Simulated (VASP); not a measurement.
# Ti3Al (P-6m2) in VASP: a series of runs, part 2 of 2

VASP 6.6.1.

**6. Single point, PBE (16.70 Å³/atom)**

This run uses another cell than the first one, of 16.70 Å³/atom.

Input file INCAR:

```
PREC     = Accurate       # precision mode
ENCUT    = 520            # plane-wave cutoff, eV
EDIFF    = 1E-6           # SCF threshold, eV
ISMEAR   = 0              # smearing method
SIGMA    = 0.15           # smearing width, eV
LREAL    = False          # projectors in reciprocal space
LASPH    = True           # aspherical terms in the spheres
NELM     = 80             # most SCF steps
ALGO     = Fast           # electronic algorithm
ISIF     = 2              # what is computed and relaxed
LWAVE    = False          # write WAVECAR
LCHARG   = False          # write CHGCAR
GGA      = PE             # functional
NBANDS   = 28             # bands
```

Input file KPOINTS:

```
regular mesh
0
Gamma
  18 18 6
```

Input file POSCAR:

```
Ti3Al
1.0
    3.0850422356      0.0000000000      0.0000000000
   -1.5425211178      2.6717249477      0.0000000000
    0.0000000000      0.0000000000      8.1034804401
Ti Al
3 1
Direct
    0.6666666667      0.3333333333      0.0000000000
    0.3333333333      0.6666666667      0.7504575700
    0.3333333333      0.6666666667      0.2495424300
    0.6666666667      0.3333333333      0.5000000000
```

Potentials or basis: VASP PAW PBE potentials, release 64 (Ti_sv, Al).

The run is started by

```bash
> cat potpaw_PBE.64/Ti_sv/POTCAR potpaw_PBE.64/Al/POTCAR > POTCAR
> mpirun -np 1 vasp_std > vasp.out
```

OUTCAR:

```text
PREC = Accurate
   ENCUT = 520
   EDIFF = 1E-6
   ISMEAR = 0
   LREAL = False
   LASPH = True
   NELM = 80
   ISIF = 2
   GGA = PE

 ion  position               nearest neighbor table
   1  0.667  0.333  0.000-   2 2.69   3 2.69   2 2.69   3 2.69   2 2.69   3 2.69
   2  0.333  0.667  0.750-   1 2.69   1 2.69   1 2.69   4 2.70   4 2.70   4 2.70
   3  0.333  0.667  0.250-   1 2.69   1 2.69   1 2.69   4 2.70   4 2.70   4 2.70
   4  0.667  0.333  0.500-   2 2.70   3 2.70   2 2.70   3 2.70   2 2.70   3 2.70

  LATTYP: Found a hexagonal cell.
 ALAT       =     3.0850422356
 C/A-ratio  =     2.6267000000

  Lattice vectors:

 A1 = (   3.0850422356,   0.0000000000,   0.0000000000)
 A2 = (  -1.5425211178,   2.6717249477,   0.0000000000)
 A3 = (   0.0000000000,   0.0000000000,   8.1034804401)

Analysis of symmetry for initial positions (statically):
=====================================================================
 Subroutine PRICEL returns:
 Original cell was already a primitive cell.

 Routine SETGRP: Setting up the symmetry group for a
 hexagonal supercell.

 Subroutine GETGRP returns: Found 12 space group operations
 (whereof 12 operations were pure point group operations)
 out of a pool of 24 trial point group operations.

The static configuration has the point symmetry D_3h.

Analysis of symmetry for dynamics (positions and initial velocities):
=====================================================================
 Subroutine PRICEL returns:
 Original cell was already a primitive cell.

 Routine SETGRP: Setting up the symmetry group for a
 hexagonal supercell.

 Subroutine GETGRP returns: Found 12 space group operations
 (whereof 12 operations were pure point group operations)
 out of a pool of 24 trial point group operations.

The dynamic configuration has the point symmetry D_3h.

[... 119 lines left out ...]
   IALGO  =     68    algorithm
   IMIX   =      4    mixing-type and parameters
     AMIX     =   0.40;   BMIX     =  1.00
     AMIX_MAG =   1.60;   BMIX_MAG =  1.00
  volume/ion in A,a.u.               =      16.70       112.68
  Fermi-wavevector in a.u.,A,eV,Ry     =   1.368322  2.585753 25.474247  1.872304
  Thomas-Fermi vector in A             =   2.494296
   LORBIT       =      0    0 simple, 1 ext, 2 COOP (PROOUT), +10 PAW based schemes
   GGA     = PE    functional components
   LHFCALC =     F    Hartree Fock is set to
   AEXX    =    0.0000 exact exchange contribution
   IVDW    =     0    specifies the selected vdW correction
   LEPSILON=     F    determine dielectric tensor
   LRPA    =     F    only Hartree local field effects (RPA)
 non-spin polarized calculation
 RMM-DIIS sequential band-by-band and
 Gauss-broadening in eV      SIGMA  =   0.15
  energy-cutoff  :      520.00
  volume of cell :       66.79
 maximum number of plane-waves:      1816
 NGX is ok and might be reduce to    24
   NGX = 11   NGY = 11   NGZ = 31

 number of electron      39.0000002 magnetization

 Free energy of the ion-electron system (eV)
  ---------------------------------------------------
  ext. energy  EPLUGINS =         0.00000000
  ---------------------------------------------------
  free energy    TOTEN  =       -27.09191729 eV

  energy without entropy =      -27.04734207  energy(sigma->0) =      -27.06962968

 E-fermi :   8.1943     XC(G=0): -11.2892

 val. band max:        8.1810494250   @ k =   0.1111   0.0556   0.0000
 cond. band min:       8.1992967060   @ k =   0.2222   0.0556   0.0000
 fundamental gap:      0.0182472810
 Fermi energy:         8.1942633149

 k-point     1 :       0.0000    0.0000    0.0000
  band No.  band energies     occupation
      1     -48.5102      2.00000
      2     -48.4030      2.00000
      3     -48.3075      2.00000
      4     -25.1192      2.00000
      5     -24.7596      2.00000
      6     -24.5708      2.00000
[... 733 lines left out ...]
     27      11.1845      0.00000
     28      11.5936      0.00000

 [... further k-points ...]

------------------------ aborting loop because EDIFF is reached ----------------------------------------

  FORCE on cell =-STRESS in cart. coord.  units (eV):
  Direction    XX          YY          ZZ          XY          YZ          ZX
  --------------------------------------------------------------------------------------
  -------------------------------------------------------------------------------------
  Total       -0.8802917     -0.8802917      8.5348082      0.0000000      0.0000000      0.0000000
  in kB      -21.1160524    -21.1160524    204.7292523      0.0000000      0.0000000      0.0000000
  external PRESSURE =      54.1657158 kB  Pullay stress =       0.0000000 kB

 VOLUME and BASIS-vectors are now :
 -----------------------------------------------------------------------------
  energy-cutoff  :      520.00
  volume of cell :       66.79
      direct lattice vectors                 reciprocal lattice vectors
     3.085042236  0.000000000  0.000000000     0.324144671  0.187145013  0.000000000
    -1.542521118  2.671724948  0.000000000     0.000000000  0.374290026  0.000000000
     0.000000000  0.000000000  8.103480440     0.000000000  0.000000000  0.123403766

 POSITION                                       TOTAL-FORCE (eV/Angst)
 -----------------------------------------------------------------------------------
      1.54252      0.89057      0.00000        -0.000000      0.000000      0.000000
     -0.00000      1.78115      6.08132         0.000000      0.000000      0.007968
     -0.00000      1.78115      2.02216        -0.000000     -0.000000     -0.007968
      1.54252      0.89057      4.05174         0.000000     -0.000000      0.000000
 -----------------------------------------------------------------------------------
    total drift:                                0.000000     -0.000000      0.000000

  FREE ENERGIE OF THE ION-ELECTRON SYSTEM (eV)
  ---------------------------------------------------
  free  energy   TOTEN  =       -27.0919172858 eV

  energy  without entropy=      -27.0473420710  energy(sigma->0) =      -27.06962968
```

Run time: 13 min. Hardware: 1 thread of Intel Xeon Platinum 8259CL at 2.50GHz (Skylake/Cascade Lake), shared host; peak memory 0.35 GiB.

What came out:

| Item | Value |
| --- | --- |
| Free energy | -27.0919 eV |
| Pressure | 5.4 GPa |
| Largest force | 0.008 eV/Å |
| Band gap on the k mesh | zero (an odd number of electrons rules out a gap without spin polarisation) |

Forces on the atoms (eV/Å):
```
Ti   0.000  0.000  0.000
Ti   0.000  0.000  0.008
Ti   0.000  0.000 -0.008
Al   0.000  0.000  0.000
```

Levels at points of the mesh, in eV from the Fermi level:
```csv
k point,band 17,band 18,band 19,band 20,band 21,band 22,band 23,band 24
"(0.00, 0.00, 0.00)",0.33,0.33,0.37,0.37,0.57,1.10,1.10,1.71
"(0.50, 0.00, 0.00)",-1.49,-0.75,-0.56,-0.25,0.25,1.14,1.31,1.61
"(0.00, 0.00, 0.50)",0.13,0.34,0.34,0.36,0.36,1.15,1.15,1.60
"(0.50, 0.00, 0.50)",-1.31,-1.09,-0.64,-0.35,0.14,1.46,1.55,1.72
```

Caveat: the stress differs along the axes, from -2 to 20 GPa.

**7. The runs side by side**

```tsv
cell	further INCAR settings	gap on the mesh (eV)	pressure (GPa)	largest force (eV/Å)
a = 2.763, b = 2.763, c = 9.828 Å, angles 90.0, 90.0, 120.0°, 4 atoms	ALGO = Fast; EDIFF = 1e-06; NBANDS = 28	none	6.0	0.40
a = 2.733, b = 2.733, c = 10.329 Å, angles 90.0, 90.0, 120.0°, 4 atoms	ALGO = Fast; EDIFF = 1e-06; NBANDS = 28	none	2.8	0.53
a = 2.845, b = 2.845, c = 9.526 Å, angles 90.0, 90.0, 120.0°, 4 atoms	ALGO = Fast; EDIFF = 1e-07; NBANDS = 28	none	2.6	0.17
a = 2.963, b = 2.963, c = 8.786 Å, angles 90.0, 90.0, 120.0°, 4 atoms	ALGO = Fast; EDIFF = 1e-07; NBANDS = 28	none	3.6	0.06
a = 3.085, b = 3.085, c = 8.103 Å, angles 90.0, 90.0, 120.0°, 4 atoms	ALGO = Fast; EDIFF = 1e-06; NBANDS = 28	none	5.4	0.01
```

Alike in all rows: task single point; level PBE; potentials or basis VASP PAW PBE potentials, release 64 (Ti_sv, Al); no spin polarisation; k mesh 18 × 18 × 6; cutoff (eV) 520; smearing gaussian 0.15 eV.

Caveats: the stress differs along the axes, from -5 to 11 GPa (at least some runs); the stress differs along the axes, from -11 to 10 GPa (at least some runs); the stress differs along the axes, from -3 to 5 GPa (at least some runs); the stress differs along the axes, from 0 to 10 GPa (at least some runs); the stress differs along the axes, from -2 to 20 GPa (at least some runs).

Absolute energies hang on the potentials; compare differences alone.

The gap in the log of VASP goes by the Fermi energy; the results here count the filled bands.